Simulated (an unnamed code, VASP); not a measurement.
# B2SbAs: VASP beside the unnamed code

Contents of INCAR:

```
PREC = Accurate ; ENCUT = 520
EDIFF = 1E-6 ; ISMEAR = 0
SIGMA = 0.01 ; LREAL = F
LASPH = T ; NELM = 100
ALGO = Normal ; ISIF = 2
LWAVE = F ; LCHARG = F
GGA = PE ; NBANDS = 16
```

The input KPOINTS:

```
Automatic mesh
0
Gamma
  6 6 4
```

POSCAR

```
B2SbAs
1.0
    3.5280012772      0.0000000000      0.0000000000
    0.0000000000      3.5280012772      0.0000000000
    0.0000000000      0.0000000000      5.0056374182
As B Sb
1 2 1
Direct
    0.0000000000      0.0000000000      0.0000000000
    0.0000000000      0.5000000000      0.7699636601
    0.5000000000      0.0000000000      0.2300363399
    0.5000000000      0.5000000000      0.5000000000
```

Input for the unnamed code:

```yaml
crystal:
  lattice:
    - [3.5280012772, 0.0, 0.0]
    - [0.0, 3.5280012772, 0.0]
    - [0.0, 0.0, 5.0056374182]
  atoms:
    - { symbol: As, position: [0.0, 0.0, 0.0] }
    - { symbol: B, position: [0.0, 0.5, 0.7699636601] }
    - { symbol: Sb, position: [0.5, 0.5, 0.5] }
    - { symbol: B, position: [0.5, 0.0, 0.2300363399] }
kpoints:
  mp_grid: { grid: [6, 6, 4] }
hamiltonian:
  xc: pbe
scf:
  occupations: { method: fixed }
  n_extra_bands: 5
output:
  forces: true
  stress: true
  eigenvalues: true
```

Alike in both runs: task single point; functional PBE; k mesh 6 × 6 × 4; no spin polarisation.

```csv
,VASP,unnamed code
version,VASP 6.6.1,unnamed code
potentials or method,"VASP PAW PBE potentials, release 64 (As, B, Sb)","plane waves, PAW"
plane-wave cutoff (eV),520,420
occupations,"gaussian, width 0.01 eV",fixed
valence electrons in the cell,16,36
```

VASP gave:

| Quantity | Value |
| --- | --- |
| gap on the k mesh at the Fermi level (eV) | 0.82 |
| pressure (GPa) | 4.3 |
| rms of the force components (eV/Å) | 0.042 |

Question: What did the unnamed code give for the same quantities?

Answer: gap on the k mesh at the Fermi level (eV): 0.82; pressure (GPa): 3.7; rms of the force components (eV/Å): 0.024.

VASP's potentials hold 16 valence electrons a cell and the unnamed code's 36, so a difference there can come from the potentials and not from the codes.

Spin-orbit coupling is off throughout.

Run times:

- unnamed code: 3.2 s of wall time on 2 threads of an Arm Neoverse V1, started by `dft run input.yaml --threads 2 --pin off --max-ram 2764MiB --backend cpu --events-out ev --progress --plain --runs-dir out`.

Each time is that of a single run on a host shared with other jobs, which can slow it. A time includes anything else that the run computed. The unnamed code was a development build.
